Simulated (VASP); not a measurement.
# SiC: relaxation of the atoms with PBEsol

Crystal: SiC.

```
Si C
1.0
     0.01024    2.18997    2.17018
     2.18997    0.01024    2.17018
     2.20021    2.20021    0.00000
Si C
1 1
Direct
  0.00044 0.00044 0.99956
  0.24956 0.24956 0.25044
```

This cell differs from its parent crystal: strained cell.

| Quantity | Value |
| --- | --- |
| Program | VASP 6.6.1 |
| Task | relaxation of the atoms |
| Functional | PBEsol |
| Potentials or basis | VASP PAW PBE potentials, release 64 (Si, C) |
| Cutoff | 520 eV |
| k mesh | 10 × 10 × 10 |
| Occupations | gaussian, width 0.02 eV |
| Spin | no spin polarisation |
| Dipole correction | no |
| Further INCAR settings | ALGO = Normal; EDIFF = 1e-07; IBRION = 2; EDIFFG = -0.002; NSW = 60 |

```json
{"Energy gained by relaxing": "0.0 meV/atom", "Ionic steps": "3", "Pressure after relaxing": "-1.1 GPa", "Band gap on the k mesh": "1.14 eV (least direct gap 4.36 eV)"}
```

Stress tensor (GPa, compression positive):
```
-1.88 -2.24  0.00
-2.24 -1.88  0.00
 0.00  0.00  0.35
```

Final structure:
```cif
data_structure
_symmetry_space_group_name_H-M 'P 1'
_symmetry_Int_Tables_number 1
_cell_length_a 3.0831
_cell_length_b 3.0831
_cell_length_c 3.1116
_cell_angle_alpha 59.694
_cell_angle_beta 59.694
_cell_angle_gamma 59.989
_cell_volume 20.82
loop_
_atom_site_label
_atom_site_type_symbol
_atom_site_fract_x
_atom_site_fract_y
_atom_site_fract_z
_atom_site_occupancy
Si1 Si 0.00047 0.00047 0.99953 1
C1 C 0.24953 0.24953 0.25047 1
```

Levels at points of the mesh, in eV from the valence-band top:
| k point | band 1 | band 2 | band 3 | band 4 | band 5 | band 6 | band 7 | band 8 |
| --- | --- | --- | --- | --- | --- | --- | --- | --- |
| (0.00, 0.00, 0.00) | -15.42 | -0.10 | -0.01 | 0.00 | 6.06 | 7.07 | 7.17 | 7.27 |
| (0.50, 0.00, 0.00) | -11.80 | -8.59 | -1.19 | -1.06 | 5.20 | 6.93 | 7.15 | 9.83 |
| (0.50, 0.50, 0.00) | -10.33 | -7.78 | -3.38 | -3.22 | 1.14 | 4.04 | 13.81 | 13.83 |
| (0.00, 0.00, 0.50) | -11.87 | -8.62 | -1.10 | -1.03 | 5.34 | 7.09 | 7.15 | 9.86 |
| (0.50, 0.00, 0.50) | -10.40 | -7.89 | -3.21 | -3.20 | 1.23 | 4.19 | 13.70 | 14.00 |

Run time: 46 s on 1 thread of Oxide Virtual Turin-like Processor, with other jobs on the host, peak memory 0.11 GiB.

Caveat: the cell differs from its parent crystal (strained cell); the PAW data sets were made with another functional, which shifts forces and pressure a little. A k mesh can miss the band edges.
